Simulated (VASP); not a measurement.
**SiB15N16 (a cell with a defect): single point with PBE**

SiB15N16 (a cell with a defect):

```
Si B N
1.0
     3.62465   -3.62465    3.62465
     3.62465    3.62465   -3.62465
    -3.62465    3.62465    3.62465
Si B N
1 15 16
Direct
  0.99870 0.49937 0.49918
  0.25287 0.24526 0.49917
  0.49867 0.99929 0.49917
  0.74460 0.49926 0.75339
  0.74456 0.75353 0.49917
  0.99867 0.24526 0.75340
  0.25270 0.00756 0.75321
  0.49865 0.49927 0.99915
  0.50697 0.75335 0.75324
  0.74443 0.24505 0.99089
  0.99867 0.99929 0.99919
  0.25290 0.49927 0.24508
  0.25271 0.75332 0.00744
  0.49039 0.24505 0.24495
  0.74444 0.99102 0.24494
  0.99866 0.75352 0.24512
  0.99866 0.49925 0.76847
  0.25022 0.25199 0.75074
  0.49753 0.99814 0.74649
  0.74711 0.49929 0.00030
  0.75135 0.75083 0.75072
  0.99865 0.24773 0.00030
  0.24598 0.99816 0.99804
  0.49979 0.49928 0.24762
  0.49752 0.74660 0.99804
  0.72936 0.22995 0.22986
  0.99866 0.00042 0.24761
  0.26799 0.49925 0.49917
  0.25021 0.75082 0.25185
  0.49980 0.24773 0.49917
  0.74709 0.00041 0.49917
  0.99866 0.76866 0.49917
```

| Quantity | Value |
| --- | --- |
| Program | VASP 6.6.1 |
| Task | single point |
| Functional | PBE |
| Potentials or basis | VASP PAW PBE potentials, release 64 (Si, B, N) |
| Cutoff | 520 eV |
| k mesh | 2 × 2 × 2, shifted |
| Occupations | gaussian, width 0.01 eV |
| Spin | no spin polarisation |

| Quantity | Value |
| --- | --- |
| Largest force | 0.019 eV/Å |

Forces on the atoms (eV/Å):
```
Si  -0.014 -0.004  0.000
B   -0.009 -0.005  0.005
B   -0.001  0.001  0.000
B    0.003 -0.001 -0.006
B   -0.005 -0.004  0.005
B   -0.003 -0.009  0.001
B    0.003  0.002  0.009
B    0.002  0.002  0.004
B   -0.004  0.005 -0.004
B    0.006  0.001  0.000
B    0.002 -0.003  0.000
B   -0.006  0.006 -0.004
B    0.007  0.000 -0.002
B    0.002  0.006 -0.001
B   -0.002 -0.001  0.008
B    0.002 -0.008 -0.001
N    0.012 -0.003 -0.011
N    0.001 -0.001 -0.010
N   -0.008 -0.002 -0.003
N   -0.003  0.002  0.008
N    0.003 -0.006  0.003
N    0.000  0.006  0.002
N   -0.004 -0.009 -0.002
N    0.003 -0.003  0.007
N    0.000 -0.002 -0.007
N    0.013  0.013  0.004
N    0.001  0.010  0.000
N    0.000  0.013 -0.012
N   -0.007  0.002  0.001
N    0.005  0.001  0.000
N    0.011  0.002 -0.001
N   -0.011 -0.009  0.008
```

Levels at points of the mesh, in eV from the Fermi level:
| k point | band 62 | band 63 | band 64 | band 65 | band 66 | band 67 |
| --- | --- | --- | --- | --- | --- | --- |
| (0.25, 0.25, 0.25) | -0.05 | -0.05 | -0.05 | 7.64 | 7.64 | 7.64 |

It took 2.7 min on 1 thread of Intel Xeon 8481C (shared host), peak memory 0.35 GiB.

Caveat: the k points lie up to 0.61 Å⁻¹ apart; the cell carries a net charge on a neutralising background, which shifts energy and pressure; the cell is charged against a uniform background, so pressure and absolute levels hang on convention.
